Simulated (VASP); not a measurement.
Input of a VASP 6.6.1 run:

The input INCAR:

```
PREC     = Accurate       # precision mode
ENCUT    = 410            # plane-wave cutoff, eV
EDIFF    = 1E-6           # SCF threshold, eV
ISMEAR   = 0              # smearing method
SIGMA    = 0.1            # smearing width, eV
LREAL    = F              # projectors in reciprocal space
LASPH    = T              # aspherical terms in the spheres
NELM     = 120            # most SCF steps
ALGO     = Normal         # electronic algorithm
ISIF     = 2              # what is computed and relaxed
LWAVE    = F              # write WAVECAR
LCHARG   = F              # write CHGCAR
LDIPOL   = T            
IDIPOL   = 3            
DIPOL    = 0.5 0.5 0.500
GGA      = CA             # functional
NBANDS   = 16             # bands
GGA_COMPAT= F            
NELMDL   = -8
```

Contents of KPOINTS:

```
regular mesh
0
Gamma
  12 12 1
```

Contents of POSCAR:

```
SiGe
1.0
    4.0300000000      0.0000000000      0.0000000000
   -2.0150000000      3.4900823773      0.0000000000
    0.0000000000      0.0000000000     28.0000000000
Si Ge
1 1
Direct
    0.3333333333      0.6666666667      0.5153035714
    0.6666666667      0.3333333333      0.4846964286
```

Potentials or basis: VASP PAW LDA potentials, release 64 (Si, Ge_d).

The run is started by

```console
$ cat potpaw_LDA.64/Si/POTCAR potpaw_LDA.64/Ge_d/POTCAR > POTCAR
$ mpirun -np 1 vasp_std > vasp.out
```

Q: What does it give for the band gap on the k mesh?

A: 0.03 eV.

Q: Predict the largest force.

A: 1.414 eV/Å.

Forces on the atoms (eV/Å):
```
Si   0.000  0.000 -1.414
Ge   0.000  0.000  1.414
```

Caveat: the smearing spreads over this small gap; semilocal functionals underestimate gaps, and a narrow one can read as zero.

The LDA single point behind this (2 atoms in its input) took 6.8 min (wall time) on one MPI rank of Intel Xeon 8481C. The host was shared with other jobs, which can slow a run.
